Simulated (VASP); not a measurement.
# Si7N (P6/mmm) in VASP: relaxation of cell and atoms with PBE

Aim: the relaxation of cell and atoms of Si7N with PBE.

Program: VASP 6.6.1. These are calculated values, not measurements. Logs are shortened: lines on timing, memory, paths and dates and some standing lists are left out, and cuts for length are marked.

## 1. The cell of the first run

It takes space group P6/mmm (No. 191, hexagonal). Conventional cell: a = 4.279 Å, b = 4.279 Å, c = 8.625 Å, α = 90.00°, β = 90.00°, γ = 120.00°. Within 3.1 Å of Si (site symmetry 3m) lie 10 Si at 2.36 to 2.83 Å. Within 2.3 Å of Si (site symmetry 6mm) lie 1 N at 1.76 Å. Si (site symmetry 6/mmm) has 14 Si at 2.55 to 2.74 Å within 3.4 Å. N (site symmetry 6/mmm) has 2 Si at 1.76 Å within 2.3 Å.

The cell was generated, and may not be a known phase.

## 2. Relaxation of cell and atoms, PBE

INCAR reads:

```
SYSTEM = Si7N
ALGO     = Normal         ! electronic algorithm
EDIFF    = 1E-7           ! SCF threshold, eV
EDIFFG   = -0.08          ! ionic threshold
ENCUT    = 600            ! plane-wave cutoff, eV
GGA      = PE             ! functional
GGA_COMPAT= .FALSE.      
IBRION   = 2              ! ionic algorithm
ISIF     = 3              ! what is computed and relaxed
ISMEAR   = 0              ! smearing method
LASPH    = .TRUE.         ! aspherical terms in the spheres
LCHARG   = .FALSE.        ! write CHGCAR
LREAL    = .FALSE.        ! projectors in reciprocal space
LWAVE    = .FALSE.        ! write WAVECAR
NELM     = 120            ! most SCF steps
NELMIN   = 4            
NSW      = 36             ! ionic steps
PREC     = Accurate       ! precision mode
SIGMA    = 0.2            ! smearing width, eV
```

KPOINTS reads:

```
k-points
0
G
  4 4 2
  0 0 0
```

POSCAR reads:

```
Si7N
1.0
    4.2791732700      0.0000000000      0.0000000000
   -2.1395866300      3.7058727600      0.0000000000
    0.0000000000      0.0000000000      8.6250510200
Si N
7 1
Direct
    0.3333333300      0.6666666700      0.1369958500
    0.6666666700      0.3333333300      0.1369958500
    0.6666666700      0.3333333300      0.8630041500
    0.3333333300      0.6666666700      0.8630041500
    0.0000000000      0.0000000000      0.2961308500
    0.0000000000      0.0000000000      0.7038691500
    0.0000000000      0.0000000000      0.0000000000
    0.0000000000      0.0000000000      0.5000000000
```

Potentials or basis: VASP PAW PBE potentials, release 64 (Si, N).

On the command line:

```bash
$ cat potpaw_PBE.64/Si/POTCAR potpaw_PBE.64/N/POTCAR > POTCAR
$ mpirun -np 1 vasp_std > vasp.out
```

OUTCAR:

```text
SYSTEM = Si7N
   EDIFF = 1E-7
   EDIFFG = -0.08
   ENCUT = 600
   GGA = PE
   IBRION = 2
   ISIF = 3
   ISMEAR = 0
   LASPH = .TRUE.
   LREAL = .FALSE.
   NELM = 120
   NELMIN = 4
   NSW = 36
   PREC = Accurate

 ion  position               nearest neighbor table
   1  0.333  0.667  0.137-   4 2.36   2 2.47   2 2.47   2 2.47   7 2.74   7 2.74   7 2.74   5 2.83
                             5 2.83   5 2.83
   2  0.667  0.333  0.137-   3 2.36   1 2.47   1 2.47   1 2.47   7 2.74   7 2.74   7 2.74   5 2.83
                             5 2.83   5 2.83
   3  0.667  0.333  0.863-   2 2.36   4 2.47   4 2.47   4 2.47   7 2.74   7 2.74   7 2.74   6 2.83
                             6 2.83   6 2.83
   4  0.333  0.667  0.863-   1 2.36   3 2.47   3 2.47   3 2.47   7 2.74   7 2.74   7 2.74   6 2.83
                             6 2.83   6 2.83
   5  0.000  0.000  0.296-   8 1.76   7 2.55   1 2.83   2 2.83   1 2.83   2 2.83   2 2.83   1 2.83

   6  0.000  0.000  0.704-   8 1.76   7 2.55   3 2.83   4 2.83   4 2.83   3 2.83   3 2.83   4 2.83

   7  0.000  0.000  0.000-   5 2.55   6 2.55   3 2.74   4 2.74   1 2.74   2 2.74   1 2.74   4 2.74
                             2 2.74   3 2.74   2 2.74   3 2.74   1 2.74   4 2.74
   8  0.000  0.000  0.500-   5 1.76   6 1.76

  LATTYP: Found a hexagonal cell.
 ALAT       =     4.2791732700
 C/A-ratio  =     2.0155881699

  Lattice vectors:

 A1 = (   4.2791732700,   0.0000000000,   0.0000000000)
 A2 = (  -2.1395866300,   3.7058727600,   0.0000000000)
 A3 = (   0.0000000000,   0.0000000000,   8.6250510200)

Analysis of symmetry for initial positions (statically):
=====================================================================
 Subroutine PRICEL returns:
 Original cell was already a primitive cell.

 Routine SETGRP: Setting up the symmetry group for a
 hexagonal supercell.

 Subroutine GETGRP returns: Found 24 space group operations
 (whereof 24 operations were pure point group operations)
 out of a pool of 24 trial point group operations.

The static configuration has the point symmetry D_6h.

Analysis of symmetry for dynamics (positions and initial velocities):
=====================================================================
 Subroutine PRICEL returns:
 Original cell was already a primitive cell.

 Routine SETGRP: Setting up the symmetry group for a
 hexagonal supercell.

 Subroutine GETGRP returns: Found 24 space group operations
 (whereof 24 operations were pure point group operations)
 out of a pool of 24 trial point group operations.

The dynamic configuration has the point symmetry D_6h.

 Subroutine INISYM returns: Found 24 space group operations
 (whereof 24 operations are pure point group operations),
 and found     1 'primitive' translations

----------------------------------------------------------------------------------------

                                     Primitive cell

  volume of cell :     136.7767

  direct lattice vectors                    reciprocal lattice vectors
     4.279173270  0.000000000  0.000000000     0.233690000  0.134920984  0.000000000
    -2.139586630  3.705872760  0.000000000     0.000000000  0.269841968  0.000000000
     0.000000000  0.000000000  8.625051020     0.000000000  0.000000000  0.115941343

  length of vectors
     4.279173270  4.279173268  8.625051020     0.269841968  0.269841968  0.115941343

  position of ions in fractional coordinates (direct lattice)
     0.333333330  0.666666670  0.136995850
     0.666666670  0.333333330  0.136995850
     0.666666670  0.333333330  0.863004150
     0.333333330  0.666666670  0.863004150
     0.000000000  0.000000000  0.296130850
     0.000000000  0.000000000  0.703869150
     0.000000000  0.000000000  0.000000000
     0.000000000  0.000000000  0.500000000

  ion indices of the primitive-cell ions
   primitive index   ion index
                 1           1
                 2           2
                 3           3
                 4           4
                 5           5
                 6           6
                 7           7
                 8           8

----------------------------------------------------------------------------------------

 KPOINTS: k-points

Automatic generation of k-mesh.
 Grid dimensions read from file:
 generate k-points for:    4    4    2

 Generating k-lattice:

  Cartesian coordinates                     Fractional coordinates (reciprocal lattice)
     0.058422500  0.033730246  0.000000000     0.250000000  0.000000000  0.000000000
     0.000000000  0.067460492  0.000000000     0.000000000  0.250000000  0.000000000
     0.000000000  0.000000000  0.057970672     0.000000000  0.000000000  0.500000000

  Length of vectors
     0.067460492  0.067460492  0.057970672

  Shift w.r.t. Gamma in fractional coordinates (k-lattice)
     0.000000000  0.000000000  0.000000000

 Subroutine IBZKPT returns following result:
 ===========================================

 Found      8 irreducible k-points:

 Following reciprocal coordinates:
            Coordinates               Weight
  0.000000  0.000000  0.000000      1.000000
  0.250000  0.000000  0.000000      6.000000
  0.500000  0.000000  0.000000      3.000000
  0.250000  0.250000  0.000000      6.000000
  0.000000  0.000000  0.500000      1.000000
  0.250000  0.000000  0.500000      6.000000
  0.500000  0.000000  0.500000      3.000000
  0.250000  0.250000  0.500000      6.000000
   k-points           NKPTS =      8   k-points in BZ     NKDIM =      8   number of bands    NBANDS=     21
   number of dos      NEDOS =    301   number of ions     NIONS =      8
   total plane-waves  NPLWV =  90720
   dimension x,y,z NGX =    36 NGY =   36 NGZ =   70
   dimension x,y,z NGXF=    72 NGYF=   72 NGZF=  140
   ions per type =               7   1
   NGX,Y,Z   is equivalent  to a cutoff of  13.99, 13.99, 13.49 a.u.
   NGXF,Y,Z  is equivalent  to a cutoff of  27.97, 27.97, 26.98 a.u.
 SYSTEM =  Si7N
   PREC   = accura    normal or accurate (medium, high low for compatibility)
   ISTART =      0    job   : 0-new  1-cont  2-samecut
   ICHARG =      2    charge: 1-file 2-atom 10-const
   ISPIN  =      1    spin polarized calculation?
   LNONCOLLINEAR =      F non collinear calculations
   LSORBIT =      F    spin-orbit coupling
   LASPH  =      T    aspherical Exc in radial PAW
   ENCUT  =  600.0 eV  44.10 Ry    6.64 a.u.   8.55  8.55 17.23*2*pi/ulx,y,z
   NELM   =    120;   NELMIN=  4; NELMDL= -5     # of ELM steps
   EDIFF  = 0.1E-06   stopping-criterion for ELM
   LREAL  =      F    real-space projection
   EDIFFG = -.8E-01   stopping-criterion for IOM
   NSW    =     36    number of steps for IOM
   IBRION =      2    ionic relax: 0-MD 1-quasi-New 2-CG
   NFREE  =      1    steps in history (QN), initial steepest desc. (CG)
   ISIF   =      3    stress and relaxation
   ISYM   =      2    0-nonsym 1-usesym 2-fastsym
   POTIM  = 0.5000    time-step for ionic-motion
   TEBEG  =    0.0;   TEEND  =   0.0 temperature during run
   PSTRESS=    0.0 pullay stress
   NELECT =      33.0000    total number of electrons
   NUPDOWN=      -1.0000    fix difference up-down
   EMIN   =  10.00;   EMAX   =-10.00  energy-range for DOS
   EFERMI =   0.00;   METHOD = LEGACY
   ISMEAR =     0;   SIGMA  =   0.20  broadening in eV -4-tet -1-fermi 0-gaus
   EFERMI_NEDOS =   21; number of points for ismear=-14 and -15
   IALGO  =     38    algorithm
   IMIX   =      4    mixing-type and parameters
     AMIX     =   0.40;   BMIX     =  1.00
     AMIX_MAG =   1.60;   BMIX_MAG =  1.00
  volume/ion in A,a.u.               =      17.10       115.38
  Fermi-wavevector in a.u.,A,eV,Ry     =   1.019159  1.925932 14.132180  1.038686
  Thomas-Fermi vector in A             =   2.152658
   LORBIT       =      0    0 simple, 1 ext, 2 COOP (PROOUT), +10 PAW based schemes
   GGA     = PE    functional components
   LHFCALC =     F    Hartree Fock is set to
   AEXX    =    0.0000 exact exchange contribution
   IVDW    =     0    specifies the selected vdW correction
   LEPSILON=     F    determine dielectric tensor
   LRPA    =     F    only Hartree local field effects (RPA)
 conjugate gradient relaxation of ions
 non-spin polarized calculation
 Gauss-broadening in eV      SIGMA  =   0.20
  energy-cutoff  :      600.00
  volume of cell :      136.78
 maximum number of plane-waves:      4606
 NGX is ok and might be reduce to    36

--------------------------------------- Ionic step        1  -------------------------------------------

 number of electron      32.9999997 magnetization

 Free energy of the ion-electron system (eV)
  ---------------------------------------------------
  ext. energy  EPLUGINS =         0.00000000
  ---------------------------------------------------
  free energy    TOTEN  =       -41.63071963 eV

  energy without entropy =      -41.56415487  energy(sigma->0) =      -41.59743725

------------------------ aborting loop because EDIFF is reached ----------------------------------------

  FORCE on cell =-STRESS in cart. coord.  units (eV):
  Direction    XX          YY          ZZ          XY          YZ          ZX
  --------------------------------------------------------------------------------------
  -------------------------------------------------------------------------------------
  Total        2.5379176      2.5379176     -1.6360751      0.0000000      0.0000000      0.0000000
  in kB       29.7287094     29.7287094    -19.1646889      0.0000000      0.0000000      0.0000000
  external PRESSURE =      13.4309099 kB  Pullay stress =       0.0000000 kB
[... 107 lines left out ...]
  FREE ENERGIE OF THE ION-ELECTRON SYSTEM (eV)
  ---------------------------------------------------
  free  energy   TOTEN  =       -42.1931586993 eV

  energy  without entropy=      -42.1491609701  energy(sigma->0) =      -42.17115983

[... ionic steps 4 to 7 ...]

--------------------------------------- Ionic step        8  -------------------------------------------

 number of electron      33.0000000 magnetization

------------------------ aborting loop because EDIFF is reached ----------------------------------------

  FORCE on cell =-STRESS in cart. coord.  units (eV):
  Direction    XX          YY          ZZ          XY          YZ          ZX
  --------------------------------------------------------------------------------------
  -------------------------------------------------------------------------------------
  Total        0.2283752      0.2283752     -0.5220063      0.0000000      0.0000000      0.0000000
  in kB        2.5768993      2.5768993     -5.8901205      0.0000000      0.0000000      0.0000000
  external PRESSURE =      -0.2454406 kB  Pullay stress =       0.0000000 kB
[... 69 lines left out ...]
  energy  without entropy=      -42.2994723195  energy(sigma->0) =      -42.31179910

--------------------------------------- Ionic step       10  -------------------------------------------

 number of electron      32.9999999 magnetization

 Free energy of the ion-electron system (eV)
  ---------------------------------------------------
  ext. energy  EPLUGINS =         0.00000000
  ---------------------------------------------------
  free energy    TOTEN  =       -42.32603370 eV

  energy without entropy =      -42.30163296  energy(sigma->0) =      -42.31383333

 E-fermi :   6.1511     XC(G=0):  -9.5950

 val. band max:        6.0860706295   @ k =   0.5000   0.0000   0.0000
 cond. band min:       6.3397880854   @ k =   0.5000   0.0000   0.5000
 fundamental gap:      0.2537174559
 Fermi energy:         6.1510554415

 k-point     1 :       0.0000    0.0000    0.0000
  band No.  band energies     occupation
      1      -9.1881      2.00000
      2      -7.4192      2.00000
      3      -5.1955      2.00000
      4      -1.6796      2.00000
      5      -0.7801      2.00000
      6       2.4372      2.00000
[... 216 lines left out ...]
  FREE ENERGIE OF THE ION-ELECTRON SYSTEM (eV)
  ---------------------------------------------------
  free  energy   TOTEN  =       -42.3260337041 eV

  energy  without entropy=      -42.3016329591  energy(sigma->0) =      -42.31383333

 reached required accuracy - stopping structural energy minimisation
```

Run time: 3.2 min. Hardware: 1 thread of Intel Xeon 8481C, shared host; peak memory 0.29 GiB.

What came out:

```
Free energy                           : -42.3260 eV
Relaxed volume                        : 17.74 Å³/atom
Relaxed cell                          : a = 4.304 Å, b = 4.304 Å, c = 8.847 Å, α = 90.00°, β = 90.00°, γ = 120.00°
Space group after relaxing (to 0.1 Å) : P6/mmm (No. 191)
Energy gained by relaxing             : 86.9 meV/atom
Ionic steps                           : 10
Pressure after relaxing               : 0.2 GPa
Largest force after relaxing          : 0.035 eV/Å
Band gap on the k mesh                : zero (an odd number of electrons rules out a gap without spin polarisation)
```

Forces in eV/Å, atoms in the order of the input:
```
Si   0.000  0.000 -0.027
Si   0.000  0.000 -0.027
Si   0.000  0.000  0.027
Si   0.000  0.000  0.027
Si   0.000  0.000  0.035
Si   0.000  0.000 -0.035
Si   0.000  0.000  0.000
N    0.000  0.000  0.000
```

Stress tensor (GPa, compression positive):
```
0.26 0.00 0.00
0.00 0.26 0.00
0.00 0.00 0.08
```

The path:
```csv
step,energy change (eV),largest force (eV/Å),pressure (GPa),volume (Å³)
1,0.0000,3.5879,1.34,136.78
2,-0.4002,2.8107,4.58,139.60
3,-0.5624,0.5022,2.75,138.70
4,-0.6615,0.3209,-1.77,144.98
5,-0.6824,0.2051,-0.64,143.07
6,-0.6909,0.1252,0.00,142.17
7,-0.6910,0.1399,0.09,142.05
8,-0.6934,0.0953,-0.02,141.99
9,-0.6934,0.0959,-0.02,141.99
10,-0.6953,0.0351,0.20,141.92
```

Final structure:
```yaml
crystal:
  lattice:
    - [4.30398, 0.00000, 0.00000]
    - [-2.15199, 3.72735, 0.00000]
    - [0.00000, 0.00000, 8.84684]
  atoms:
    - { symbol: Si, position: [0.33333, 0.66667, 0.14094] }
    - { symbol: Si, position: [0.66667, 0.33333, 0.14094] }
    - { symbol: Si, position: [0.66667, 0.33333, 0.85906] }
    - { symbol: Si, position: [0.33333, 0.66667, 0.85906] }
    - { symbol: Si, position: [0.00000, 0.00000, 0.31424] }
    - { symbol: Si, position: [0.00000, 0.00000, 0.68576] }
    - { symbol: Si, position: [0.00000, 0.00000, 0.00000] }
    - { symbol: N, position: [0.00000, 0.00000, 0.50000] }
```

Caveat: the k points lie up to 0.42 Å⁻¹ apart in the final cell, too coarse for converged energies and pressures of a metal; an odd number of electrons without spin polarisation forces a metal; a magnetic or distorted state may lie lower; the relaxation stopped at a loose force limit of 0.08 eV/Å, so its end isn't a converged minimum.

The gap in the log of VASP goes by the Fermi energy; the results here count the filled bands.